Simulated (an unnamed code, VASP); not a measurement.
# Two plane-wave programs on Ta2InSe4

```
CELL_PARAMETERS angstrom
3.44098 0.00000 0.00000
-1.72049 2.97998 0.00000
0.00000 0.00000 27.65849
ATOMIC_POSITIONS crystal
Se 0.33333 0.66667 0.27116
Se 0.33333 0.66667 0.39086
Se 0.33333 0.66667 0.60914
Se 0.33333 0.66667 0.72884
Ta 0.66667 0.33333 0.33101
Ta 0.66667 0.33333 0.66899
In 0.33333 0.66667 0.50000
```

Alike in both runs: task single point; functional PBE; k mesh 9 × 9 × 1; occupations fermi-dirac, width 0.05 eV; no spin polarisation.

```csv
,VASP,unnamed code
version,VASP 6.6.1,unnamed code
potentials or method,"VASP PAW PBE potentials, release 64 (Se, Ta_pv, In_d)",unnamed-code PAW
plane-wave cutoff (eV),400,420
valence electrons in the cell,59,103
```

The unnamed code gave:

| Item | Value |
| --- | --- |
| gap on the k mesh at the Fermi level (eV) | none |
| rms of the force components (eV/Å) | 0.127 |

Question: Estimate VASP's values.

Answer: gap on the k mesh at the Fermi level (eV): none; rms of the force components (eV/Å): 0.141.

A gap of «none» marks a metal or a gap that the smearing closes. VASP's potentials hold 59 valence electrons a cell and the unnamed code's 103, so a difference there can come from the potentials and not from the codes.

Neither program's run includes spin-orbit coupling.

Run times:

- unnamed code: 5 s of wall time on 4 threads of an Arm Neoverse V1, started by `dft run input.yaml --threads 4 --pin off --max-ram 11264MiB --backend cpu --events-out ev --progress --plain --runs-dir out`.

Each run was timed once on a shared host, so it is rough. A time includes anything else that the run computed. The unnamed code was a development build. These times show the scale of the cost.
